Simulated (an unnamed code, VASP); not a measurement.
**Si2Ni: VASP beside the unnamed code**

INCAR

```
SYSTEM = Si2Ni
PREC = Accurate
ENCUT = 520
EDIFF = 1E-6
ISMEAR = 0
SIGMA = 0.05
LREAL = .FALSE.
LASPH = .TRUE.
NELM = 150
ALGO = Normal
ISIF = 2
LWAVE = .FALSE.
LCHARG = .FALSE.
ISPIN = 2
MAGMOM = 0 0 0.05
LORBIT = 11
LMAXMIX = 4
GGA = PE
NBANDS = 20
```

The input KPOINTS:

```
Automatic mesh
0
G
  12 12 12
  0 0 0
```

POSCAR

```
Si2Ni
1.0
    0.0000000000      2.7837328421      2.7837328421
    2.7837328421      0.0000000000      2.7837328421
    2.7837328421      2.7837328421      0.0000000000
Si Ni
2 1
Direct
    0.2500000000      0.2500000000      0.2500000000
    0.7500000000      0.7500000000      0.7500000000
    0.0000000000      0.0000000000      0.0000000000
```

Input for the unnamed code:

```yaml
crystal:
  lattice:
    - [0.0, 2.7837328421, 2.7837328421]
    - [2.7837328421, 0.0, 2.7837328421]
    - [2.7837328421, 2.7837328421, 0.0]
  atoms:
    - { symbol: Si, position: [0.25, 0.25, 0.25] }
    - { symbol: Si, position: [0.75, 0.75, 0.75] }
    - { symbol: Ni, position: [0.0, 0.0, 0.0], spin: 0.05 }
basis:
  ecutwfc: 420
  ecutrho_ratio: 4
kpoints:
  mp_grid: { grid: [12, 12, 12] }
hamiltonian:
  xc: pbe
scf:
  occupations: { method: gaussian, width: 0.05 }
output:
  forces: true
  stress: true
  eigenvalues: true
  populations: true
magnetization:
  spin_polarized: true
```

Alike in both runs: task single point; functional PBE; k mesh 12 × 12 × 12; occupations gaussian, width 0.05 eV; collinear spin.

```csv
,VASP,unnamed code
version,VASP 6.6.1,unnamed code
potentials or method,"VASP PAW PBE potentials, release 64 (Si, Ni)","scalar-relativistic, plane waves, PAW"
plane-wave cutoff (eV),520,420
valence electrons in the cell,18,26
```

```csv
,VASP,unnamed code,unnamed code less VASP
gap on the k mesh at the Fermi level (eV),none,none,-
pressure (GPa),-8.2,-8.2,+0.05
net moment per atom (μB),0.00,0.00,0.000
```

A gap of «none» marks a metal or a gap that the smearing closes. The functional is the same, so the differences come from potentials, cutoffs and numerics. VASP's potentials hold 18 valence electrons a cell and the unnamed code's 26, so a difference there can come from the potentials and not from the codes. The unnamed code's warnings: seeded moment not kept.

Cost of the runs:

- unnamed code: 2.6 s of wall time on 4 threads of an Arm Neoverse V2, started by `dft run input.yaml --threads 4 --pin off --max-ram 7168MiB --backend cpu --events-out ev --progress --plain --runs-dir out`.

Each run was timed once on a host shared with other jobs, which can slow it. A run may also have computed things that aren't shown. The unnamed code was a development build. These times show the scale of the cost.
